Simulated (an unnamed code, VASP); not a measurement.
Two plane-wave programs on CoSi

```xyz
8
Lattice="4.4308 0.0000 0.0000 0.0000 4.4308 0.0000 0.0000 0.0000 4.4308" Properties=species:S:1:pos:R:3 pbc="T T T"
Co    0.6599    0.6599    0.6599
Co    1.5555    3.7710    2.8753
Co    2.8753    1.5555    3.7710
Co    3.7710    2.8753    1.5555
Si    3.7374    3.7374    3.7374
Si    2.9089    0.6935    1.5220
Si    1.5220    2.9089    0.6935
Si    0.6935    1.5220    2.9089
```

Change from the starting cell: mode 4 (185.2 1/cm) frozen in, largest displacement +0.030 Å.

Alike in both runs: task single point; functional PBE; k mesh 10 × 10 × 10; occupations gaussian, width 0.15 eV; no spin polarisation.

|  | VASP | unnamed code |
| --- | --- | --- |
| version | VASP 6.6.1 | unnamed code |
| potentials or method | VASP PAW PBE potentials, release 64 (Co, Si) | scalar-relativistic, plane waves, PAW |
| plane-wave cutoff (eV) | 520 | 420 |
| valence electrons in the cell | 52 | 84 |

|  | VASP | unnamed code | unnamed code less VASP |
| --- | --- | --- | --- |
| gap on the k mesh at the Fermi level (eV) | none | none | - |
| pressure (GPa) | -0.5 | -0.4 | +0.08 |
| rms of the force components (eV/Å) | 0.095 | 0.095 | -0.0006 |

Atom by atom the forces differ by 0.001 eV/Å (rms over components). A gap of «none» marks a metal or a gap that the smearing closes. VASP's potentials hold 52 valence electrons a cell and the unnamed code's 84, so a difference there can come from the potentials and not from the codes.

How long it took:

|  | VASP | unnamed code |
| --- | --- | --- |
| wall time | not given | 14 s |
| run on | 1 core | 2 threads |
| processor | Intel Xeon 6975P-C (Granite Rapids) | Intel Xeon at 2.7 GHz |
| launch command | `mpirun -np 1 vasp_std > vasp.out` | `dft run input.yaml --threads 2 --pin off --max-ram 5120MiB --backend cpu --events-out ev --progress --plain --runs-dir out` |

Each time is that of a single run on a shared host, so it is rough. A time includes anything else that the run computed. The unnamed code was a development build. These times show the scale of the cost.
